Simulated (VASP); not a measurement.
# Mn (Fm-3m) in VASP: further runs

The runs below take Mn through single point, with PBE.

Everything below comes from runs of VASP 6.6.1. Logs are shortened: lines on timing, memory, paths and dates and some standing lists are left out, and cuts for length are marked.

### 1 The cell of the first run

Symmetry: Fm-3m, No. 225, cubic system. Conventional cell: a = 3.527 Å, b = 3.527 Å, c = 3.527 Å, α = 90.00°, β = 90.00°, γ = 90.00°. Within 3.3 Å of Mn (site symmetry m-3m) lie 12 Mn at 2.49 Å.

### 2 Single point, PBE

Contents of INCAR:

```
PREC = Accurate
ENCUT = 520
EDIFF = 1E-6
ISMEAR = -1
SIGMA = 0.06122561905347299
LREAL = F
LASPH = T
NELM = 100
ALGO = Normal
ISIF = 2
LWAVE = F
LCHARG = T
GGA = PE
LELF = T
LVHAR = T
NBANDS = 12
```

Contents of KPOINTS:

```
regular mesh
0
Gamma
  18 18 18
```

Contents of POSCAR:

```
Mn
1.0
    0.0000000000      1.7634886360      1.7634886360
    1.7634886360      0.0000000000      1.7634886360
    1.7634886360      1.7634886360      0.0000000000
Mn
1
Direct
    0.0000000000      0.0000000000      0.0000000000
```

Potentials or basis: VASP PAW PBE potentials, release 64 (Mn_pv).

Launch:

```sh
$ cat potpaw_PBE.64/Mn_pv/POTCAR > POTCAR
$ mpirun -np 1 vasp_std > vasp.out
```

OUTCAR:

```text
PREC = Accurate
   ENCUT = 520
   EDIFF = 1E-6
   ISMEAR = -1
   LREAL = F
   LASPH = T
   NELM = 100
   ISIF = 2
   GGA = PE

 ion  position               nearest neighbor table
   1  0.000  0.000  0.000-

  LATTYP: Found a face centered cubic cell.
 ALAT       =     3.5269772720

  Lattice vectors:

 A1 = (   0.0000000000,   1.7634886360,   1.7634886360)
 A2 = (   1.7634886360,   0.0000000000,   1.7634886360)
 A3 = (   1.7634886360,   1.7634886360,   0.0000000000)

Analysis of symmetry for initial positions (statically):
=====================================================================
 Subroutine PRICEL returns:
 Original cell was already a primitive cell.

 Routine SETGRP: Setting up the symmetry group for a
 face centered cubic supercell.

 Subroutine GETGRP returns: Found 48 space group operations
 (whereof 48 operations were pure point group operations)
 out of a pool of 48 trial point group operations.

The static configuration has the point symmetry O_h .

Analysis of symmetry for dynamics (positions and initial velocities):
=====================================================================
 Subroutine PRICEL returns:
 Original cell was already a primitive cell.

 Routine SETGRP: Setting up the symmetry group for a
 face centered cubic supercell.

 Subroutine GETGRP returns: Found 48 space group operations
 (whereof 48 operations were pure point group operations)
 out of a pool of 48 trial point group operations.

The dynamic configuration has the point symmetry O_h .

 Subroutine INISYM returns: Found 48 space group operations
 (whereof 48 operations are pure point group operations),
 and found     1 'primitive' translations

----------------------------------------------------------------------------------------

                                     Primitive cell

  volume of cell :      10.9685

  direct lattice vectors                    reciprocal lattice vectors
     0.000000000  1.763488636  1.763488636    -0.283528904  0.283528904  0.283528904
     1.763488636  0.000000000  1.763488636     0.283528904 -0.283528904  0.283528904
     1.763488636  1.763488636  0.000000000     0.283528904  0.283528904 -0.283528904

  length of vectors
     2.493949546  2.493949546  2.493949546     0.491086467  0.491086467  0.491086467

  position of ions in fractional coordinates (direct lattice)
     0.000000000  0.000000000  0.000000000

  ion indices of the primitive-cell ions
   primitive index   ion index
                 1           1

----------------------------------------------------------------------------------------

 KPOINTS: regular mesh

Automatic generation of k-mesh.
 Grid dimensions read from file:
 generate k-points for:   18   18   18

 Generating k-lattice:

  Cartesian coordinates                     Fractional coordinates (reciprocal lattice)
    -0.015751606  0.015751606  0.015751606     0.055555556  0.000000000  0.000000000
     0.015751606 -0.015751606  0.015751606     0.000000000  0.055555556  0.000000000
     0.015751606  0.015751606 -0.015751606     0.000000000  0.000000000  0.055555556

  Length of vectors
     0.027282581  0.027282581  0.027282581

  Shift w.r.t. Gamma in fractional coordinates (k-lattice)
     0.000000000  0.000000000  0.000000000

 Subroutine IBZKPT returns following result:
 ===========================================

 Found    195 irreducible k-points:

 Following reciprocal coordinates:
            Coordinates               Weight
  0.000000  0.000000  0.000000      1.000000
  0.055556  0.000000  0.000000      8.000000
  0.111111  0.000000  0.000000      8.000000
  0.166667  0.000000  0.000000      8.000000
  0.222222  0.000000  0.000000      8.000000
  0.277778  0.000000  0.000000      8.000000
[... 16 lines left out ...]
 -0.277778  0.055556  0.000000     24.000000
 -0.222222  0.055556  0.000000     24.000000
 [... further k-points ...]
   k-points           NKPTS =    195   k-points in BZ     NKDIM =    195   number of bands    NBANDS=     12
   number of dos      NEDOS =    301   number of ions     NIONS =      1
   total plane-waves  NPLWV =   8000
   dimension x,y,z NGX =    20 NGY =   20 NGZ =   20
   dimension x,y,z NGXF=    40 NGYF=   40 NGZF=   40
   ions per type =               1
   NGX,Y,Z   is equivalent  to a cutoff of  13.33, 13.33, 13.33 a.u.
   NGXF,Y,Z  is equivalent  to a cutoff of  26.66, 26.66, 26.66 a.u.
 SYSTEM =  unknown system
   PREC   = accura    normal or accurate (medium, high low for compatibility)
   ISTART =      0    job   : 0-new  1-cont  2-samecut
   ICHARG =      2    charge: 1-file 2-atom 10-const
   ISPIN  =      1    spin polarized calculation?
   LNONCOLLINEAR =      F non collinear calculations
   LSORBIT =      F    spin-orbit coupling
   LASPH  =      T    aspherical Exc in radial PAW
   ENCUT  =  520.0 eV  38.22 Ry    6.18 a.u.   4.64  4.64  4.64*2*pi/ulx,y,z
   NELM   =    100;   NELMIN=  2; NELMDL= -5     # of ELM steps
   EDIFF  = 0.1E-05   stopping-criterion for ELM
   LREAL  =      F    real-space projection
[... 7 lines left out ...]
   TEBEG  =    0.0;   TEEND  =   0.0 temperature during run
   PSTRESS=    0.0 pullay stress
   NELECT =      13.0000    total number of electrons
   NUPDOWN=      -1.0000    fix difference up-down
   EMIN   =  10.00;   EMAX   =-10.00  energy-range for DOS
   EFERMI =   0.00;   METHOD = LEGACY
   ISMEAR =    -1;   SIGMA  =   0.06  broadening in eV -4-tet -1-fermi 0-gaus
   EFERMI_NEDOS =   21; number of points for ismear=-14 and -15
   IALGO  =     38    algorithm
   IMIX   =      4    mixing-type and parameters
     AMIX     =   0.40;   BMIX     =  1.00
     AMIX_MAG =   1.60;   BMIX_MAG =  1.00
  volume/ion in A,a.u.               =      10.97        74.02
  Fermi-wavevector in a.u.,A,eV,Ry     =   1.732500  3.273951 40.838660  3.001557
  Thomas-Fermi vector in A             =   2.806665
   LORBIT       =      0    0 simple, 1 ext, 2 COOP (PROOUT), +10 PAW based schemes
   GGA     = PE    functional components
   LHFCALC =     F    Hartree Fock is set to
   AEXX    =    0.0000 exact exchange contribution
   IVDW    =     0    specifies the selected vdW correction
   LEPSILON=     F    determine dielectric tensor
   LRPA    =     F    only Hartree local field effects (RPA)
 non-spin polarized calculation
  energy-cutoff  :      520.00
  volume of cell :       10.97
 maximum number of plane-waves:       307
   NGX =  9   NGY =  9   NGZ =  9

 number of electron      12.9999987 magnetization

 Free energy of the ion-electron system (eV)
  ---------------------------------------------------
  ext. energy  EPLUGINS =         0.00000000
  ---------------------------------------------------
  free energy    TOTEN  =        -8.92054268 eV

  energy without entropy =       -8.90066770  energy(sigma->0) =       -8.91060519

 E-fermi :  10.2145     XC(G=0): -13.8982

 val. band max:       10.2095013417   @ k =  -0.3333   0.2778   0.0000
 cond. band min:      10.2185152035   @ k =   0.3333   0.2222   0.0556
 fundamental gap:      0.0090138618
 Fermi energy:        10.2145367356

 k-point     1 :       0.0000    0.0000    0.0000
  band No.  band energies     occupation
      1     -37.4561      2.00000
      2     -37.4561      2.00000
      3     -37.4561      2.00000
      4       1.9945      2.00000
      5       9.0990      2.00000
      6       9.0990      2.00000
      7       9.0990      2.00000
      8      10.7364      0.00040
      9      10.7364      0.00040
     10      31.4658      0.00000
     11      37.1413      0.00000
     12      37.1413      0.00000

 k-point     2 :       0.0556    0.0000    0.0000
  band No.  band energies     occupation
      1     -37.4782      2.00000
      2     -37.4589      2.00000
      3     -37.4589      2.00000
      4       2.1233      2.00000
      5       9.0446      2.00000
      6       9.1391      2.00000
      7       9.1391      2.00000
      8      10.7153      0.00056
      9      10.7153      0.00056
     10      31.4597      0.00000
     11      35.8785      0.00000
     12      37.1427      0.00000

 k-point     3 :       0.1111    0.0000    0.0000
  band No.  band energies     occupation
      1     -37.5414      2.00000
      2     -37.4671      2.00000
      3     -37.4671      2.00000
      4       2.5005      2.00000
      5       8.8978      2.00000
      6       9.2432      2.00000
      7       9.2432      2.00000
      8      10.6697      0.00118
      9      10.6697      0.00118
     10      31.1774      0.00000
     11      33.8998      0.00000
     12      37.1420      0.00000
[... 286 lines left out ...]
 k-point    23 :      -0.2778    0.0556    0.0000
  band No.  band energies     occupation
      1     -37.9160      2.00000
      2     -37.5401      2.00000
      3     -37.5095      2.00000
      4       4.9717      2.00000
      5       8.5217      2.00000
      6       9.2596      2.00000
      7       9.3548      2.00000
      8      10.8778      0.00004
      9      11.4038      0.00000
     10      24.5414      0.00000
     11      31.2712      0.00000
     12      35.4144      0.00000

 k-point    24 :      -0.2222    0.0556    0.0000
  band No.  band energies     occupation
      1     -37.7976      2.00000
      2     -37.5233      2.00000
      3     -37.4929      2.00000
      4       4.2139      2.00000
      5       8.4544      2.00000
      6       9.3693      2.00000
      7       9.4530      1.99999
      8      10.5916      0.00422
      9      11.0911      0.00000
     10      26.8473      0.00000
     11      31.7464      0.00000
     12      35.8506      0.00000

 [... further k-points ...]
[... 5 lines left out ...]
  --------------------------------------------------------------------------------------
  -------------------------------------------------------------------------------------
  Total       -0.3837516     -0.3837516     -0.3837516     -0.0000000      0.0000000     -0.0000000
  in kB      -56.0547908    -56.0547908    -56.0547908     -0.0000000      0.0000000     -0.0000000
  external PRESSURE =     -56.0547908 kB  Pullay stress =       0.0000000 kB

 VOLUME and BASIS-vectors are now :
 -----------------------------------------------------------------------------
  energy-cutoff  :      520.00
  volume of cell :       10.97
      direct lattice vectors                 reciprocal lattice vectors
     0.000000000  1.763488636  1.763488636    -0.283528904  0.283528904  0.283528904
     1.763488636  0.000000000  1.763488636     0.283528904 -0.283528904  0.283528904
     1.763488636  1.763488636  0.000000000     0.283528904  0.283528904 -0.283528904

 POSITION                                       TOTAL-FORCE (eV/Angst)
 -----------------------------------------------------------------------------------
      0.00000      0.00000      0.00000        -0.000000      0.000000      0.000000
 -----------------------------------------------------------------------------------
    total drift:                                0.000000     -0.000000      0.000000

  FREE ENERGIE OF THE ION-ELECTRON SYSTEM (eV)
  ---------------------------------------------------
  free  energy   TOTEN  =        -8.9205426801 eV

  energy  without entropy=       -8.9006676989  energy(sigma->0) =       -8.91060519
```

Run time: 25 s. Hardware: 1 thread of Intel Xeon Platinum 8259CL at 2.50GHz (Skylake/Cascade Lake), shared host; peak memory 0.14 GiB.

What came out:

| Item | Value |
| --- | --- |
| Free energy | -8.9205 eV |
| Pressure | -5.6 GPa |

Caveat: the run has no spin polarisation.

### 3 Single point, PBE

This run uses another cell than the first one, of 11.18 Å³/atom, 1.020 times its volume.

Contents of INCAR:

```
PREC     = Accurate       # precision mode
ENCUT    = 520            # plane-wave cutoff, eV
EDIFF    = 1E-6           # SCF threshold, eV
ISMEAR   = -1             # smearing method
SIGMA    = 0.06122561905347299 # smearing width, eV
LREAL    = False          # projectors in reciprocal space
LASPH    = True           # aspherical terms in the spheres
NELM     = 80             # most SCF steps
ALGO     = Normal         # electronic algorithm
ISIF     = 2              # what is computed and relaxed
LWAVE    = False          # write WAVECAR
LCHARG   = True           # write CHGCAR
GGA      = PE             # functional
LELF     = True           # ELF
LVHAR    = True         
NBANDS   = 12             # bands
```

Contents of KPOINTS:

```
Automatic mesh
0
Gamma
  18 18 18
```

Contents of POSCAR:

```
Mn
1.0
    0.0000000000      1.7749401818      1.7749401818
    1.7749401818      0.0000000000      1.7749401818
    1.7749401818      1.7749401818      0.0000000000
Mn
1
Direct
    0.0000000000      0.0000000000      0.0000000000
```

Potentials or basis: VASP PAW PBE potentials, release 64 (Mn_pv).

Launch:

```sh
$ cat potpaw_PBE.64/Mn_pv/POTCAR > POTCAR
$ mpirun -np 1 vasp_std > vasp.out
```

Run time: 24 s. Hardware: 1 thread of Intel Xeon Platinum 8259CL at 2.50GHz (Skylake/Cascade Lake), shared host; peak memory 0.14 GiB.

It converged, with:

- Free energy: -8.9099 eV
- Pressure: -10.3 GPa

Levels at points of the mesh, in eV from the Fermi level:
```tsv
k point	band 5	band 6	band 7	band 8	band 9	band 10
(0.00, 0.00, 0.00)	-1.08	-1.08	-1.08	0.51	0.51	21.12
(0.50, 0.00, 0.00)	-1.19	-1.19	0.45	1.61	1.61	8.60
(0.50, 0.50, 0.00)	-3.70	1.57	1.90	1.90	3.37	11.79
```

Caveat: the run has no spin polarisation.

### 4 Single point, PBE

This run uses another cell than the first one, of 11.40 Å³/atom, 1.039 times its volume.

Contents of INCAR:

```
PREC = Accurate
ENCUT = 520
EDIFF = 1E-6
ISMEAR = -1
SIGMA = 0.06122561905347299
LREAL = F
LASPH = T
NELM = 60
ALGO = Normal
ISIF = 2
LWAVE = F
LCHARG = F
GGA = PE
NBANDS = 12
```

KPOINTS is that of step 3.

Contents of POSCAR:

```
Mn
1.0
    0.0000000000      1.7862458381      1.7862458381
    1.7862458381      0.0000000000      1.7862458381
    1.7862458381      1.7862458381      0.0000000000
Mn
1
Direct
    0.0000000000      0.0000000000      0.0000000000
```

Launch:

```sh
$ cat potpaw_PBE.64/Mn_pv/POTCAR > POTCAR
$ mpirun -np 1 vasp_std > vasp.out
```

Run time: 24 s. Hardware: 1 thread of Intel Xeon Platinum 8259CL at 2.50GHz (Skylake/Cascade Lake), shared host; peak memory 0.14 GiB.

The run converged. Its results:

* Free energy: -8.8932 eV
* Pressure: -14.5 GPa

Levels at points of the mesh, in eV from the Fermi level:
```
           k point  band 4  band 5  band 6  band 7  band 8  band 9  band 10  band 11
(0.00, 0.00, 0.00)   -8.04   -1.05   -1.05   -1.05    0.49    0.49    20.99    26.41
(0.50, 0.00, 0.00)   -4.25   -1.16   -1.16    0.43    1.57    1.57     8.40    19.83
(0.50, 0.50, 0.00)   -4.37   -3.61    1.53    1.85    1.85    3.31    11.57    15.26
```

Caveat: the run has no spin polarisation.

### 5 The runs side by side

```tsv
cell	gap on the mesh (eV)	pressure (GPa)
a = 2.494 Å, angles 60.0°, 1 atom	none	-5.6
a = 2.510 Å, angles 60.0°, 1 atom	none	-10.3
a = 2.526 Å, angles 60.0°, 1 atom	none	-14.5
```

Alike in all rows: task single point; level PBE; potentials or basis VASP PAW PBE potentials, release 64 (Mn_pv); no spin polarisation; k mesh 18 × 18 × 18; cutoff (eV) 520; smearing fermi-dirac 0.0612256 eV.

Caveats: the run has no spin polarisation.

Total energies depend on the potentials used, so only differences within one code and one set of settings carry meaning.
